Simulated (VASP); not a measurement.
A run of VASP 6.6.1:

File INCAR:

```
ALGO = Normal
DIPOL = 0.5 0.5 0.500
EDIFF = 1E-7
EDIFFG = -0.04
ENCUT = 520
GGA = PE
IBRION = 2
IDIPOL = 3
ISIF = 2
ISMEAR = 0
KPAR = 4
LASPH = T
LCHARG = F
LDIPOL = T
LREAL = F
LWAVE = F
NELM = 60
NSW = 60
PREC = Accurate
SIGMA = 0.05
```

File KPOINTS:

```
k-points
0
Gamma
  6 6 1
```

POSCAR

```
CdTe
1.0
    4.5325544700      0.0000000000      0.0000000000
    0.0000000000      4.5325544700      0.0000000000
    0.0000000000      0.0000000000     29.2174999020
Te Cd
4 4
Selective dynamics
Direct
    0.0000000000      0.5000000000      0.3080345694  F F F
    0.5000000000      0.0000000000      0.4177290997  F F F
    0.0000000000      0.5000000000      0.5274236301  T T T
    0.5000000000      0.0000000000      0.6371181705  T T T
    0.5000000000      0.5000000000      0.3628818295  F F F
    0.0000000000      0.0000000000      0.4725763699  F F F
    0.5000000000      0.5000000000      0.5822709003  T T T
    0.0000000000      0.0000000000      0.6919654306  T T T
```

Potentials or basis: VASP PAW PBE potentials, release 64 (Te, Cd).

Command:

```sh
$ cat potpaw_PBE.64/Te/POTCAR potpaw_PBE.64/Cd/POTCAR > POTCAR
$ mpirun -np 4 vasp_std > vasp.out
```

Hardware: 4 MPI ranks on Intel(R) Xeon(R) Platinum 8488C (Sapphire Rapids), with other jobs on the host.

Q: Estimate the wall time of this run.

A: Run time: 28 min on 4 MPI ranks on Intel(R) Xeon(R) Platinum 8488C (Sapphire Rapids) (shared host), peak memory 0.92 GiB a rank. Counts: scf iterations 231, k points 16, ion steps 12.
